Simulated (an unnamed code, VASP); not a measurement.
## YN in VASP and in the unnamed code

The input INCAR:

```
SYSTEM = YN
ALGO = Normal
EDIFF = 1E-6
ENCUT = 600
GGA = PE
GGA_COMPAT = .FALSE.
ISIF = 2
ISMEAR = 0
LASPH = .TRUE.
LCHARG = .FALSE.
LREAL = .FALSE.
LWAVE = .FALSE.
NBANDS = 15
NELM = 120
PREC = Accurate
SIGMA = 0.02
```

KPOINTS

```
k-points
0
G
  9 9 9
  0 0 0
```

POSCAR

```
YN
1.0
    0.0000000000      2.6479930000      2.6479930000
    2.6479930000      0.0000000000      2.6479930000
    2.6479930000      2.6479930000      0.0000000000
Y N
1 1
Direct
    0.0000000000      0.0000000000      0.0000000000
    0.2500000000      0.2500000000      0.2500000000
```

The input input.yaml:

```yaml
crystal:
  lattice:
    - [0.0, 2.647993, 2.647993]
    - [2.647993, 0.0, 2.647993]
    - [2.647993, 2.647993, 0.0]
  atoms:
    - { symbol: "Y", position: [0.0, 0.0, 0.0] }
    - { symbol: "N", position: [0.25, 0.25, 0.25] }
kpoints:
  mp_grid: { grid: [9, 9, 9] }
scf:
  occupations: { method: gaussian, width: 0.02 }
hamiltonian:
  xc: pbe
  pseudopotentials: { kind: all_electron, lapw: { basis_error: 0.001 } }
output:
  forces: true
  stress: true
  eigenvalues: true
```

Alike in both runs: task single point; functional PBE; k mesh 9 × 9 × 9; occupations gaussian, width 0.02 eV; no spin polarisation.

|  | VASP | unnamed code |
| --- | --- | --- |
| version | VASP 6.6.1 | unnamed code |
| potentials or method | VASP PAW PBE potentials, release 64 (Y_sv, N), cutoff 600 eV | all-electron LAPW, scalar-relativistic |

```tsv
	VASP	unnamed code	unnamed code less VASP
gap on the k mesh at the Fermi level (eV)	2.08	2.10	+0.016
least direct gap on the mesh (eV)	2.32	2.32	+0.002
pressure (GPa)	-1.3	-1.1	+0.24
```

The unnamed code ran all-electron here, and VASP with PAW potentials.

How long it took:

- unnamed code: 11 s of wall time on 1 thread of an Intel Xeon at 2.7 GHz, started by `dft run input.yaml --threads 1 --pin off --max-ram 3072MiB --backend cpu --events-out ev --progress --plain --runs-dir out`.

Each time is that of a single run on a shared host, so it is rough. A time includes anything else that the run computed. The unnamed code was a development build.
